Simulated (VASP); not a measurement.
MgS: single point with PBEsol

The system is MgS.

```
Mg S
1.0
     0.00000    2.80978    2.60165
     2.80978    0.00000    2.60165
     2.80978    2.80978    0.00000
Mg S
1 1
Direct
  0.00000 0.00000 0.00000
  0.50000 0.50000 0.50000
```

This cell differs from its parent crystal: strain +0.080 along x and y, +0.000 along z.

- Program: VASP 6.6.1
- Task: single point
- Functional: PBEsol
- Potentials or basis: VASP PAW PBE potentials, release 64 (Mg, S)
- Cutoff: 600 eV
- k mesh: 8 × 8 × 8
- Occupations: gaussian, width 0.05 eV
- Spin: no spin polarisation

| Item | Value |
| --- | --- |
| Pressure | -8.8 GPa |
| Band gap on the k mesh | 2.14 eV (least direct gap 2.41 eV) |

Stress tensor (GPa, compression positive):
```
-9.89  0.00  0.00
 0.00 -9.89  0.00
 0.00  0.00 -6.58
```

Levels at points of the mesh, in eV from the valence-band top:
```
           k point  band 2  band 3  band 4  band 5  band 6  band 7
(0.00, 0.00, 0.00)   -0.37    0.00    0.00    2.41    7.59    7.59
(0.50, 0.00, 0.00)   -4.26   -0.64   -0.51    4.01    6.16    6.98
(0.50, 0.50, 0.00)   -3.60   -1.68   -1.68    2.14    4.36   10.85
(0.50, 0.00, 0.50)   -3.64   -1.72   -1.10    2.40    4.64   10.05
```

Run time: 26 s on 1 thread of Intel Xeon 8481C (shared host), peak memory 0.19 GiB.

Caveat: the cell differs from its parent crystal (strain +0.080 along x and y, +0.000 along z); the cell stands under tension; the PAW data sets were made with another functional, which shifts forces and pressure a little. A k mesh can miss the band edges.
